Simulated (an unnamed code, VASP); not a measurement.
**Two plane-wave programs on PbO**

File INCAR:

```
SYSTEM = PbO
  ALGO = Normal
  EDIFF = 1E-6
  ENCUT = 600
  GGA = PE
  GGA_COMPAT = .FALSE.
  ISIF = 2
  ISMEAR = 0
  IVDW = 12
  LASPH = .TRUE.
  LCHARG = .TRUE.
  LELF = .TRUE.
  LREAL = .FALSE.
  LVHAR = .TRUE.
  LWAVE = .FALSE.
  NBANDS = 28
  NELM = 120
  PREC = Accurate
  SIGMA = 0.02
```

The input KPOINTS:

```
k-points
0
G
  8 8 6
  0 0 0
```

Contents of POSCAR:

```
PbO
1.0
    3.9532705241      0.0000000000      0.0000000000
    0.0000000000      4.1137646386      0.0000000000
    0.0000000000      0.0000000000      4.9948675973
Pb O
2 2
Direct
    0.0000000000      0.5000000000      0.2376143036
    0.5000000000      0.0000000000      0.7623856964
    0.0000000000      0.0000000000      0.0088962771
    0.5000000000      0.5000000000     -0.0088962771
```

Input for the unnamed code:

```yaml
crystal:
  lattice:
    - [3.9532705241, 0.0, 0.0]
    - [0.0, 4.1137646386, 0.0]
    - [0.0, 0.0, 4.9948675973]
  atoms:
    - { symbol: Pb, position: [0.0, 0.5, 0.2376143036] }
    - { symbol: Pb, position: [0.5, 0.0, 0.7623856964] }
    - { symbol: O, position: [0.0, 0.0, 0.0088962771] }
    - { symbol: O, position: [0.5, 0.5, -0.0088962771] }
basis:
  ecutwfc: 420
kpoints:
  mp_grid: { grid: [8, 8, 6] }
  band_path: { path: [VBM, CBM], npoints: 2 }
hamiltonian:
  xc: pbe
  dispersion: d3bj
scf:
  occupations: { method: gaussian, width: 0.02 }
output:
  forces: true
  stress: true
  eigenvalues: true
checkpoint:
  read: start.run
  write: ck
  compress: false
  write_wavefunctions: false
  write_every: 100000
```

Alike in both runs: task single point; functional PBE; dispersion D3(BJ); k mesh 8 × 8 × 6; occupations gaussian, width 0.02 eV; no spin polarisation.

|  | VASP | unnamed code |
| --- | --- | --- |
| version | VASP 6.6.1 | unnamed code |
| potentials or method | VASP PAW PBE potentials, release 64 (Pb_d, O) | scalar-relativistic, plane waves, PAW |
| plane-wave cutoff (eV) | 600 | 420 |
| valence electrons in the cell | 40 | 40 |

```tsv
	VASP	unnamed code	unnamed code less VASP
gap on the k mesh at the Fermi level (eV)	1.26	1.25	-0.007
least direct gap on the mesh (eV)	2.19	2.19	-0.002
pressure (GPa)	0.1	0.0	-0.04
rms of the force components (eV/Å)	0.014	0.001	-0.0137
```

Atom by atom the forces differ by 0.015 eV/Å (rms over components).

Neither program's run includes spin-orbit coupling.

Time and hardware:

|  | unnamed code | VASP |
| --- | --- | --- |
| wall time | 10 s | not given |
| run on | 1 thread | 1 core |
| processor | Intel Xeon 6975P-C (Granite Rapids) | virtual AMD Turin |
| launch command | `dft run input.yaml --threads 1 --pin off --max-ram 2560MiB --backend cpu --events-out ev --progress --plain --runs-dir out` | `mpirun -np 1 vasp_std > vasp.out` |

Each run was timed once on a host shared with other jobs, which can slow it. A time includes anything else that the run computed. The unnamed code was a development build. These times show the scale of the cost.
